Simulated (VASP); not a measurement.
Write the native input for VASP 6.6.1 that does the following.

* Task: single point
* Functional: PBEsol-based screened hybrid with 25 % exact exchange
* Potentials or basis: VASP PAW PBE potentials, release 64 (Ti_sv, B)
* Cutoff: 520 eV
* k mesh: 5 × 5 × 4
* Occupations: fermi-dirac, width 0.05 eV
* Spin: no spin polarisation
* Dipole correction: no
* Grid for exact exchange (PRECFOCK): Normal
* Share of exact exchange: 0.25
* Further INCAR settings: ALGO = Normal; EDIFF = 1e-07; NBANDS = 16
* Screening parameter: 0.207 1/Å

Crystal: TiB2.

```
CELL_PARAMETERS angstrom
3.02920 0.00000 0.00000
-1.51460 2.62336 0.00000
0.00000 0.00000 3.22840
ATOMIC_POSITIONS crystal
Ti 0.00000 0.00000 0.00000
B 0.66667 0.33333 0.50000
B 0.33333 0.66667 0.50000
```

These files were run (other wordings do the same):

POSCAR

```
TiB2
1.0
    3.0292000000      0.0000000000      0.0000000000
   -1.5146000000      2.6233641531      0.0000000000
    0.0000000000      0.0000000000      3.2284000000
Ti B
1 2
Direct
    0.0000000000      0.0000000000      0.0000000000
    0.6666666667      0.3333333333      0.5000000000
    0.3333333333      0.6666666667      0.5000000000
```

INCAR.step1

```
PREC = Accurate
ENCUT = 520
EDIFF = 1E-5
ISMEAR = -1
SIGMA = 0.05
LREAL = False
LASPH = True
NELM = 60
ALGO = Normal
ISIF = 2
LWAVE = True
LCHARG = False
NBANDS = 16
GGA = PE
```

INCAR.step2

```
PREC = Accurate
ENCUT = 520
EDIFF = 1E-7
ISMEAR = -1
SIGMA = 0.05
LREAL = False
LASPH = True
NELM = 60
ALGO = Normal
ISIF = 2
LWAVE = False
LCHARG = False
GGA = PS
LHFCALC = True
AEXX = 0.25
HFSCREEN = 0.207
PRECFOCK = Normal
NBANDS = 16
ISTART = 1
```

KPOINTS

```
regular mesh
0
Gamma
  5 5 4
```

Potentials or basis: VASP PAW PBE potentials, release 64 (Ti_sv, B).

Run with:

```bash
$ cat potpaw_PBE.64/Ti_sv/POTCAR potpaw_PBE.64/B/POTCAR > POTCAR
$ cp INCAR.step1 INCAR
$ mpirun -np 1 vasp_std > vasp.out
$ cp INCAR.step2 INCAR
$ mpirun -np 1 vasp_std > vasp.out
```

It gave:

| Property | Result |
| --- | --- |
| Pressure | -8.4 GPa |
| Band gap on the k mesh | zero (bands 9 and 10 overlap by 0.68 eV) |

Caveat: the k points lie up to 0.49 Å⁻¹ apart, too coarse for converged energies and pressures of a metal; the PAW data sets were made with another functional, which shifts forces and pressure a little.

Wall time 24 min on 1 thread of AMD EPYC 7R43 64-Core Processor (Zen 3), with other jobs on the host, peak memory 0.21 GiB.
